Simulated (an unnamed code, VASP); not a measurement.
# Two plane-wave programs on WC

File INCAR:

```
  PREC = Accurate
  ENCUT = 520
  EDIFF = 1E-6
  ISMEAR = 0
  SIGMA = 0.15
  LREAL = False
  LASPH = True
  NELM = 100
  ALGO = Normal
  ISIF = 2
  LWAVE = False
  LCHARG = False
  GGA = PE
  NBANDS = 16
```

File KPOINTS:

```
regular mesh
0
Gamma
  24 24 22
```

The input POSCAR:

```
WC
1.0
    3.0094248005      0.0000000000      0.0000000000
   -1.5047124003      2.5303284738      0.0000000000
    0.0000000000      0.0000000000      2.8470758829
W C
1 1
Direct
    0.0000000000      0.0000000000      0.0000000000
    0.6666666667      0.3333333333      0.5000000000
```

Input for the unnamed code:

```yaml
crystal:
  lattice:
    - [3.0094248005, 0.0, 0.0]
    - [-1.5047124003, 2.5303284738, 0.0]
    - [0.0, 0.0, 2.8470758829]
  atoms:
    - { symbol: W, position: [0.0, 0.0, 0.0] }
    - { symbol: C, position: [0.6666666667, 0.3333333333, 0.5] }
basis:
  ecutwfc: 420
kpoints:
  mp_grid: { grid: [24, 24, 22] }
hamiltonian:
  xc: pbe
scf:
  occupations: { method: gaussian, width: 0.15 }
output:
  forces: true
  stress: true
  eigenvalues: true
```

Change from the starting cell: strain +0.0300 x Voigt [1, 0, 0, 0, 0, 0], atoms carried along.

Alike in both runs: task single point; functional PBE; k mesh 24 × 24 × 22; occupations gaussian, width 0.15 eV; no spin polarisation.

|  | VASP | unnamed code |
| --- | --- | --- |
| version | VASP 6.6.1 | unnamed code |
| potentials or method | VASP PAW PBE potentials, release 64 (W_sv, C) | scalar-relativistic, plane waves, PAW |
| plane-wave cutoff (eV) | 520 | 420 |
| valence electrons in the cell | 18 | 18 |

```tsv
	VASP	unnamed code	unnamed code less VASP
gap on the k mesh at the Fermi level (eV)	none	none	-
pressure (GPa)	-9.0	-9.9	-0.92
traceless stress, the component that is largest in VASP (GPa)	-9.16	-9.03	+0.124
rms of the force components (eV/Å)	0.073	0.071	-0.0018
```

Atom by atom the forces differ by 0.002 eV/Å (rms over components). A gap of «none» marks a metal or a gap that the smearing closes.

Spin-orbit coupling is off throughout.

Run times:

- unnamed code: 54 s of wall time on 1 thread of an Arm Neoverse V1, started by `dft run input.yaml --threads 1 --pin off --max-ram 2560MiB --backend cpu --events-out ev --progress --plain --runs-dir out`.

Each run was timed once on a host shared with other jobs, which can slow it. A run may also have computed things that aren't shown. The unnamed code was a development build.
